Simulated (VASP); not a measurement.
Crystal: TiAg2S3.

```xyz
6
Lattice="4.0516 0.0000 0.0000 -2.0258 3.5088 0.0000 0.0000 0.0000 9.9174" Properties=species:S:1:pos:R:3 pbc="T T T"
Ti    0.0000    0.0000    0.0000
Ag    0.0000    2.3392    6.5058
Ag    2.0258    1.1696    3.4116
S     0.0000    2.3392    1.6453
S     2.0258    1.1696    8.2721
S     0.0000    0.0000    4.9587
```

* Program: VASP 6.6.1
* Task: relaxation of cell and atoms
* Functional: PBEsol
* Potentials or basis: VASP PAW PBE potentials, release 64 (Ti_sv, Ag, S)
* Cutoff: 600 eV
* k mesh: 6 × 6 × 2
* Occupations: fermi-dirac, width 0.03 eV
* Spin: no spin polarisation

At the start: pressure -16.0 GPa; volume 23.50 Å³/atom.

Where does the relaxation end?

Over 18 steps the energy falls by 516.2 meV/atom and the volume is 17.48 Å³/atom (-25.6 %); space group P-3m1 (No. 164, to 0.1 Å) before and after.

The path:
| step | energy change (eV) | largest force (eV/Å) | pressure (GPa) | volume (Å³) |
| --- | --- | --- | --- | --- |
| 1 | 0.0000 | 1.7336 | -15.96 | 140.99 |
| 2 | -2.6781 | 0.7204 | 6.33 | 98.40 |
| 3 | -2.7543 | 0.9506 | 0.80 | 102.87 |
| 4 | -2.8754 | 0.6048 | 0.87 | 103.24 |
| 5 | -3.0100 | 0.3691 | 1.84 | 103.97 |
| 6 | -3.0485 | 0.0860 | -2.62 | 108.55 |
| 7 | -3.0542 | 0.0822 | -1.50 | 107.30 |
| 8 | -3.0903 | 0.0229 | -0.80 | 106.11 |
| 9 | -3.0954 | 0.0774 | -0.46 | 105.49 |
| 10 | -3.0955 | 0.0835 | -0.42 | 105.43 |
| 11 | -3.0950 | 0.0744 | 0.67 | 104.44 |
| 12 | -3.0964 | 0.0577 | 0.07 | 104.98 |
| 13 | -3.0968 | 0.0331 | 0.01 | 105.02 |
| 14 | -3.0969 | 0.0144 | -0.05 | 105.07 |
| 15 | -3.0970 | 0.0117 | 0.02 | 104.93 |
| 16 | -3.0970 | 0.0100 | 0.07 | 104.85 |
| 17 | -3.0970 | 0.0140 | -0.05 | 104.92 |
| 18 | -3.0970 | 0.0051 | 0.01 | 104.88 |

Final structure:
```
CELL_PARAMETERS angstrom
3.45108 0.00000 0.00000
-1.72554 2.98872 0.00000
0.00000 0.00000 10.16863
ATOMIC_POSITIONS crystal
Ti 0.00000 0.00000 0.00000
Ag 0.33333 0.66667 0.65661
Ag 0.66667 0.33333 0.34339
S 0.33333 0.66667 0.14082
S 0.66667 0.33333 0.85918
S 0.00000 0.00000 0.50000
```

Caveat: the volume moved by over 15 % at a fixed basis, so the end points are rough; the PAW data sets were made with another functional, which shifts forces and pressure a little.

The PBEsol cell relaxation behind this (6 atoms in its input) took 12 min of wall time on one MPI rank of AMD EPYC 9R45 (Zen 5). The command was `mpirun -np 1 vasp_std > vasp.out`. The host was shared with other jobs, which can slow a run.
